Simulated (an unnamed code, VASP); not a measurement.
## One calculation of GaSb, two programs

Contents of INCAR:

```
SYSTEM = GaSb
PREC = Accurate
ENCUT = 520
EDIFF = 1E-6
ISMEAR = 0
SIGMA = 0.15
LREAL = .False.
LASPH = .True.
NELM = 100
ALGO = Normal
ISIF = 2
LWAVE = .False.
LCHARG = .False.
NBANDS = 16
```

KPOINTS

```
regular mesh
0
Gamma
  18 18 18
  0 0 0
```

File POSCAR:

```
GaSb
1.0
   -1.6322800317      2.5266797163      2.8277876606
    1.6322800317     -2.5266797163      2.8277876606
    1.6322800317      2.5266797163     -2.8277876606
Ga Sb
1 1
Direct
    0.0000000000      0.0000000000      0.0000000000
    0.5000000000      0.5000000000      0.0000000000
```

Input for the unnamed code:

```yaml
crystal:
  lattice:
    - [-1.6322800317, 2.5266797163, 2.8277876606]
    - [1.6322800317, -2.5266797163, 2.8277876606]
    - [1.6322800317, 2.5266797163, -2.8277876606]
  atoms:
    - { symbol: Ga, position: [0.0, 0.0, 0.0] }
    - { symbol: Sb, position: [0.5, 0.5, 0.0] }
basis:
  ecutwfc: 420
kpoints:
  mp_grid: { grid: [18, 18, 18] }
hamiltonian:
  xc: lda
  pseudopotentials: { kind: paw, paw: { folder: soft_1 } }
scf:
  occupations: { method: gaussian, width: 0.15 }
output:
  forces: true
  stress: true
  eigenvalues: true
```

Change from the starting cell: volume 23.325 Å^3 an atom, stretch along a over the lengths across it, relative to the relaxed cell 1.0271.

Alike in both runs: task single point; functional LDA; k mesh 18 × 18 × 18; occupations gaussian, width 0.15 eV; no spin polarisation.

|  | VASP | unnamed code |
| --- | --- | --- |
| version | VASP 6.6.1 | unnamed code |
| potentials or method | VASP PAW LDA potentials, release 64 (Ga_d, Sb) | scalar-relativistic, plane waves, PAW |
| plane-wave cutoff (eV) | 520 | 420 |
| valence electrons in the cell | 18 | 28 |

|  | VASP | unnamed code | unnamed code less VASP |
| --- | --- | --- | --- |
| gap on the k mesh at the Fermi level (eV) | none | none | - |
| pressure (GPa) | -2.9 | -3.0 | -0.06 |
| traceless stress, the component that is largest in VASP (GPa) | 0.86 | 0.85 | -0.009 |

The unnamed code warns that its potentials were made for another functional, while VASP's fit it. LDA's correlation is that of Perdew and Zunger in VASP and of Perdew and Wang (1992) in the unnamed code. A gap of «none» marks a metal or a gap that the smearing closes. VASP's potentials hold 18 valence electrons a cell and the unnamed code's 28, so a difference there can come from the potentials and not from the codes.

Spin-orbit coupling is off throughout.

Time and hardware:

- unnamed code: 49 s of wall time on 2 threads of an Arm Neoverse N1, started by `dft run input.yaml --threads 2 --pin off --max-ram 4096MiB --backend cpu --events-out ev --progress --plain --runs-dir out`.

Each time is that of a single run on a shared host, so it is rough. A time includes anything else that the run computed. The unnamed code was a development build.
